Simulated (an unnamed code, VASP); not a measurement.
**C in VASP and in the unnamed code**

```xyz
4
Lattice="1.2333 -2.1360 0.0000 1.2333 2.1360 0.0000 0.0000 0.0000 8.7070" Properties=species:S:1:pos:R:3 pbc="T T T"
C     1.2333    1.7800    6.8745
C     1.2333   -0.3560    1.8325
C     1.2333   -1.7800    1.8325
C     1.2333    0.3560    6.8745
```

Change from the starting cell: mode 1 frozen in at +0.000 Å and mode 6 at +0.342 Å (largest displacements).

Alike in both runs: task single point; functional PBE; k mesh 18 × 18 × 6; occupations gaussian, width 0.15 eV; no spin polarisation.

```csv
,VASP,unnamed code
version,VASP 6.6.1,unnamed code
potentials or method,"VASP PAW PBE potentials, release 64 (C)","scalar-relativistic, plane waves, PAW"
plane-wave cutoff (eV),520,520
valence electrons in the cell,16,16
```

```tsv
	VASP	unnamed code	unnamed code less VASP
gap on the k mesh at the Fermi level (eV)	0.12	0.12	0.000
least direct gap on the mesh (eV)	0.12	0.12	0.000
pressure (GPa)	0.5	0.1	-0.34
traceless stress, the component that is largest in VASP (GPa)	0.06	-0.14	-0.205
rms of the force components (eV/Å)	0.012	0.012	-0.0001
```

Atom by atom the forces differ by 0.000 eV/Å (rms over components).

How long it took:

- unnamed code: 5.9 s of wall time on 4 threads of an Intel Xeon Platinum 8259CL (Skylake/Cascade Lake), started by `dft run input.yaml --threads 4 --pin off --max-ram 8192MiB --backend cpu --events-out ev --progress --plain --runs-dir out`.

Each run was timed once on a shared host, so it is rough. A run may also have computed things that aren't shown. The unnamed code was a development build.
